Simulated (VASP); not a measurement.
# PC in VASP: further runs

PC is run at these levels: PBE; tasks: single point, relaxation of cell and atoms.

Program: VASP 6.6.1. These are calculated values, not measurements. Logs are shortened: lines on timing, memory, paths and dates and some standing lists are left out, and cuts for length are marked.

## Step 1: The cell of the first run

The structure is cubic, space group Pm-3m (No. 221). Conventional cell: a = 2.674 Å, b = 2.674 Å, c = 2.674 Å, α = 90.00°, β = 90.00°, γ = 90.00°. Within 3.1 Å of P (site symmetry m-3m) lie 8 C at 2.32 Å and 6 P at 2.67 Å. Within 3.1 Å of C (site symmetry m-3m) lie 8 P at 2.32 Å and 6 C at 2.67 Å.

## Step 2: Single point, PBE

Contents of INCAR:

```
PREC = Accurate
ENCUT = 600
EDIFF = 1E-6
ISMEAR = 0
SIGMA = 0.2
LREAL = False
LASPH = True
NELM = 120
ALGO = Normal
ISIF = 2
LWAVE = False
LCHARG = False
GGA = PE
NBANDS = 12
GGA_COMPAT = False
```

Contents of KPOINTS:

```
regular mesh
0
Gamma
  6 6 6
```

Contents of POSCAR:

```
PC
1.0
    2.6738015470      0.0000000000      0.0000000000
    0.0000000000      2.6738015470      0.0000000000
    0.0000000000      0.0000000000      2.6738015470
P C
1 1
Direct
    0.0000000000      0.0000000000      0.0000000000
    0.5000000000      0.5000000000      0.5000000000
```

Potentials or basis: VASP PAW PBE potentials, release 64 (P, C).

On the command line:

```console
$ cat potpaw_PBE.64/P/POTCAR potpaw_PBE.64/C/POTCAR > POTCAR
$ mpirun -np 1 vasp_std > vasp.out
```

OUTCAR:

```text
PREC = Accurate
   ENCUT = 600
   EDIFF = 1E-6
   ISMEAR = 0
   LREAL = False
   LASPH = True
   NELM = 120
   ISIF = 2
   GGA = PE

 ion  position               nearest neighbor table
   1  0.000  0.000  0.000-   2 2.32   2 2.32   2 2.32   2 2.32   2 2.32   2 2.32   2 2.32   2 2.32

   2  0.500  0.500  0.500-   1 2.32   1 2.32   1 2.32   1 2.32   1 2.32   1 2.32   1 2.32   1 2.32

  LATTYP: Found a simple cubic cell.
 ALAT       =     2.6738015470

  Lattice vectors:

 A1 = (   2.6738015470,   0.0000000000,   0.0000000000)
 A2 = (   0.0000000000,   2.6738015470,   0.0000000000)
 A3 = (   0.0000000000,   0.0000000000,   2.6738015470)

Analysis of symmetry for initial positions (statically):
=====================================================================
 Subroutine PRICEL returns:
 Original cell was already a primitive cell.

 Routine SETGRP: Setting up the symmetry group for a
 simple cubic supercell.

 Subroutine GETGRP returns: Found 48 space group operations
 (whereof 48 operations were pure point group operations)
 out of a pool of 48 trial point group operations.

The static configuration has the point symmetry O_h .

Analysis of symmetry for dynamics (positions and initial velocities):
=====================================================================
 Subroutine PRICEL returns:
 Original cell was already a primitive cell.

 Routine SETGRP: Setting up the symmetry group for a
 simple cubic supercell.

 Subroutine GETGRP returns: Found 48 space group operations
 (whereof 48 operations were pure point group operations)
 out of a pool of 48 trial point group operations.

The dynamic configuration has the point symmetry O_h .

 Subroutine INISYM returns: Found 48 space group operations
 (whereof 48 operations are pure point group operations),
 and found     1 'primitive' translations

----------------------------------------------------------------------------------------

                                     Primitive cell

  volume of cell :      19.1156

  direct lattice vectors                    reciprocal lattice vectors
     2.673801547  0.000000000  0.000000000     0.373999335  0.000000000  0.000000000
     0.000000000  2.673801547  0.000000000     0.000000000  0.373999335  0.000000000
     0.000000000  0.000000000  2.673801547     0.000000000  0.000000000  0.373999335

  length of vectors
     2.673801547  2.673801547  2.673801547     0.373999335  0.373999335  0.373999335

  position of ions in fractional coordinates (direct lattice)
     0.000000000  0.000000000  0.000000000
     0.500000000  0.500000000  0.500000000

  ion indices of the primitive-cell ions
   primitive index   ion index
                 1           1
                 2           2

----------------------------------------------------------------------------------------

 KPOINTS: regular mesh

Automatic generation of k-mesh.
 Grid dimensions read from file:
 generate k-points for:    6    6    6

 Generating k-lattice:

  Cartesian coordinates                     Fractional coordinates (reciprocal lattice)
     0.062333222  0.000000000  0.000000000     0.166666667  0.000000000  0.000000000
     0.000000000  0.062333222  0.000000000     0.000000000  0.166666667  0.000000000
     0.000000000  0.000000000  0.062333222     0.000000000  0.000000000  0.166666667

  Length of vectors
     0.062333222  0.062333222  0.062333222

  Shift w.r.t. Gamma in fractional coordinates (k-lattice)
     0.000000000  0.000000000  0.000000000

 Subroutine IBZKPT returns following result:
 ===========================================

 Found     20 irreducible k-points:

 Following reciprocal coordinates:
            Coordinates               Weight
  0.000000  0.000000  0.000000      1.000000
  0.166667  0.000000  0.000000      6.000000
  0.333333  0.000000  0.000000      6.000000
  0.500000  0.000000  0.000000      3.000000
  0.166667  0.166667  0.000000     12.000000
  0.333333  0.166667  0.000000     24.000000
[... 12 lines left out ...]
  0.500000  0.500000  0.333333      6.000000
  0.500000  0.500000  0.500000      1.000000
   k-points           NKPTS =     20   k-points in BZ     NKDIM =     20   number of bands    NBANDS=     12
   number of dos      NEDOS =    301   number of ions     NIONS =      2
   total plane-waves  NPLWV =  13824
   dimension x,y,z NGX =    24 NGY =   24 NGZ =   24
   dimension x,y,z NGXF=    48 NGYF=   48 NGZF=   48
   ions per type =               1   1
   NGX,Y,Z   is equivalent  to a cutoff of  14.92, 14.92, 14.92 a.u.
   NGXF,Y,Z  is equivalent  to a cutoff of  29.84, 29.84, 29.84 a.u.
 SYSTEM =  unknown system
   PREC   = accura    normal or accurate (medium, high low for compatibility)
   ISTART =      0    job   : 0-new  1-cont  2-samecut
   ICHARG =      2    charge: 1-file 2-atom 10-const
   ISPIN  =      1    spin polarized calculation?
   LNONCOLLINEAR =      F non collinear calculations
   LSORBIT =      F    spin-orbit coupling
   LASPH  =      T    aspherical Exc in radial PAW
   ENCUT  =  600.0 eV  44.10 Ry    6.64 a.u.   5.34  5.34  5.34*2*pi/ulx,y,z
   NELM   =    120;   NELMIN=  2; NELMDL= -5     # of ELM steps
   EDIFF  = 0.1E-05   stopping-criterion for ELM
   LREAL  =      F    real-space projection
   EDIFFG = 0.1E-04   stopping-criterion for IOM
   NSW    =      0    number of steps for IOM
   IBRION =     -1    ionic relax: 0-MD 1-quasi-New 2-CG
   NFREE  =      0    steps in history (QN), initial steepest desc. (CG)
   ISIF   =      2    stress and relaxation
   ISYM   =      2    0-nonsym 1-usesym 2-fastsym
   POTIM  = 0.5000    time-step for ionic-motion
   TEBEG  =    0.0;   TEEND  =   0.0 temperature during run
   PSTRESS=    0.0 pullay stress
   NELECT =       9.0000    total number of electrons
   NUPDOWN=      -1.0000    fix difference up-down
   EMIN   =  10.00;   EMAX   =-10.00  energy-range for DOS
   EFERMI =   0.00;   METHOD = LEGACY
   ISMEAR =     0;   SIGMA  =   0.20  broadening in eV -4-tet -1-fermi 0-gaus
   EFERMI_NEDOS =   21; number of points for ismear=-14 and -15
   IALGO  =     38    algorithm
   IMIX   =      4    mixing-type and parameters
     AMIX     =   0.40;   BMIX     =  1.00
     AMIX_MAG =   1.60;   BMIX_MAG =  1.00
  volume/ion in A,a.u.               =       9.56        64.50
  Fermi-wavevector in a.u.,A,eV,Ry     =   1.273581  2.406719 22.068759  1.622008
  Thomas-Fermi vector in A             =   2.406396
   LORBIT       =      0    0 simple, 1 ext, 2 COOP (PROOUT), +10 PAW based schemes
   GGA     = PE    functional components
   LHFCALC =     F    Hartree Fock is set to
   AEXX    =    0.0000 exact exchange contribution
   IVDW    =     0    specifies the selected vdW correction
   LEPSILON=     F    determine dielectric tensor
   LRPA    =     F    only Hartree local field effects (RPA)
 non-spin polarized calculation
 Gauss-broadening in eV      SIGMA  =   0.20
  energy-cutoff  :      600.00
  volume of cell :       19.12
 maximum number of plane-waves:       656
 NGX is ok and might be reduce to    24
   NGX = 11   NGY = 11   NGZ = 11

 number of electron       8.9999999 magnetization

 Free energy of the ion-electron system (eV)
  ---------------------------------------------------
  ext. energy  EPLUGINS =         0.00000000
  ---------------------------------------------------
  free energy    TOTEN  =        -9.97477082 eV

  energy without entropy =       -9.95904436  energy(sigma->0) =       -9.96690759

 E-fermi :  10.6740     XC(G=0): -12.5018

 val. band max:       10.5423093413   @ k =   0.1667   0.0000   0.0000
 cond. band min:      10.6749462056   @ k =   0.3333   0.1667   0.0000
 fundamental gap:      0.1326368643
 Fermi energy:        10.6740051968

 k-point     1 :       0.0000    0.0000    0.0000
  band No.  band energies     occupation
      1      -7.7320      2.00000
      2       8.6108      2.00000
      3       8.6108      2.00000
      4       8.6108      2.00000
      5       8.8836      2.00000
      6      15.3563      0.00000
      7      15.3563      0.00000
      8      19.6926      0.00000
      9      19.6926      0.00000
     10      19.6926      0.00000
     11      29.2377      0.00000
     12      29.2377      0.00000

 k-point     2 :       0.1667    0.0000    0.0000
  band No.  band energies     occupation
      1      -7.2042      2.00000
      2       4.7462      2.00000
      3       9.0521      2.00000
      4       9.0521      2.00000
      5      10.5423      1.64827
      6      15.8540      0.00000
      7      17.3557      0.00000
      8      18.6044      0.00000
      9      18.6044      0.00000
     10      20.0439      0.00000
     11      28.7604      0.00000
     12      28.7604      0.00000

 k-point     3 :       0.3333    0.0000    0.0000
  band No.  band energies     occupation
      1      -5.6303      2.00000
      2       0.4914      2.00000
      3      10.2840      1.99418
      4      10.2840      1.99418
      5      11.8698      0.00000
      6      15.9562      0.00000
      7      16.1549      0.00000
      8      16.1549      0.00000
      9      17.2102      0.00000
     10      25.1987      0.00000
     11      26.0423      0.00000
     12      28.6839      0.00000

 k-point     4 :       0.5000    0.0000    0.0000
  band No.  band energies     occupation
      1      -3.1351      2.00000
      2      -2.9445      2.00000
      3      11.4275      0.00000
      4      11.4275      0.00000
      5      13.3405      0.00000
      6      14.1422      0.00000
      7      14.4532      0.00000
      8      14.4532      0.00000
      9      18.3384      0.00000
     10      23.7870      0.00000
     11      28.8135      0.00000
     12      28.8836      0.00000

 k-point     5 :       0.1667    0.1667    0.0000
  band No.  band energies     occupation
      1      -6.6774      2.00000
      2       4.7545      2.00000
      3       5.8725      2.00000
      4       9.4836      2.00000
      5      12.2367      0.00000
      6      15.4195      0.00000
      7      17.9526      0.00000
      8      18.0513      0.00000
      9      18.6959      0.00000
     10      21.4544      0.00000
     11      26.7332      0.00000
     12      27.1145      0.00000
[... 168 lines left out ...]
      1      -1.5024      2.00000
      2       3.4271      2.00000
      3       5.0970      2.00000
      4       5.0970      2.00000
      5       8.9926      2.00000
      6      11.1199      0.00161
      7      11.1199      0.00161
      8      15.4736      0.00000
      9      25.5437      0.00000
     10      27.4754      0.00000
     11      27.4754      0.00000
     12      30.7112      0.00000

 k-point    18 :       0.5000    0.3333    0.3333
  band No.  band energies     occupation
      1       0.8167      2.00000
      2       1.1513      2.00000
      3       5.9450      2.00000
      4       6.8918      2.00000
      5       7.3269      2.00000
      6       8.0006      2.00000
      7      12.4503      0.00000
      8      13.2278      0.00000
      9      26.3215      0.00000
     10      27.3761      0.00000
     11      28.0740      0.00000
     12      31.2984      0.00000

 k-point    19 :       0.5000    0.5000    0.3333
  band No.  band energies     occupation
      1       2.4195      2.00000
      2       3.4489      2.00000
      3       4.1159      2.00000
      4       4.1159      2.00000
      5       8.2466      2.00000
      6       9.7367      2.00000
      7      10.2246      1.99851
      8      10.2246      1.99851
      9      27.7131      0.00000
     10      28.0435      0.00000
     11      28.0435      0.00000
     12      32.7336      0.00000

 k-point    20 :       0.5000    0.5000    0.5000
  band No.  band energies     occupation
      1       3.5420      2.00000
      2       5.3070      2.00000
      3       6.4265      2.00000
      4       6.4265      2.00000
      5       6.4265      2.00000
      6       6.9869      2.00000
      7       6.9869      2.00000
      8       6.9869      2.00000
      9      28.8898      0.00000
     10      28.8898      0.00000
     11      28.8898      0.00000
     12      36.5584      0.00000

------------------------ aborting loop because EDIFF is reached ----------------------------------------

  FORCE on cell =-STRESS in cart. coord.  units (eV):
  Direction    XX          YY          ZZ          XY          YZ          ZX
  --------------------------------------------------------------------------------------
  -------------------------------------------------------------------------------------
  Total       -0.0302612     -0.0302612     -0.0302612     -0.0000000      0.0000000      0.0000000
  in kB       -2.5363542     -2.5363542     -2.5363542     -0.0000000      0.0000000      0.0000000
  external PRESSURE =      -2.5363542 kB  Pullay stress =       0.0000000 kB

 VOLUME and BASIS-vectors are now :
 -----------------------------------------------------------------------------
  energy-cutoff  :      600.00
  volume of cell :       19.12
      direct lattice vectors                 reciprocal lattice vectors
     2.673801547  0.000000000  0.000000000     0.373999335  0.000000000  0.000000000
     0.000000000  2.673801547  0.000000000     0.000000000  0.373999335  0.000000000
     0.000000000  0.000000000  2.673801547     0.000000000  0.000000000  0.373999335

 POSITION                                       TOTAL-FORCE (eV/Angst)
 -----------------------------------------------------------------------------------
      0.00000      0.00000      0.00000         0.000000      0.000000      0.000000
      1.33690      1.33690      1.33690         0.000000      0.000000      0.000000
 -----------------------------------------------------------------------------------
    total drift:                                0.000000     -0.000000     -0.000000

  FREE ENERGIE OF THE ION-ELECTRON SYSTEM (eV)
  ---------------------------------------------------
  free  energy   TOTEN  =        -9.9747708154 eV

  energy  without entropy=       -9.9590443577  energy(sigma->0) =       -9.96690759
```

Run time: 6.6 s. Hardware: 1 thread of AMD EPYC 7R43 (Zen 3), shared host; peak memory 0.1 GiB.

Results:

```
Free energy : -9.9748 eV
Pressure    : -0.3 GPa
```

Caveat: the k points lie up to 0.39 Å⁻¹ apart.

(Continued in part 2 of 2.)
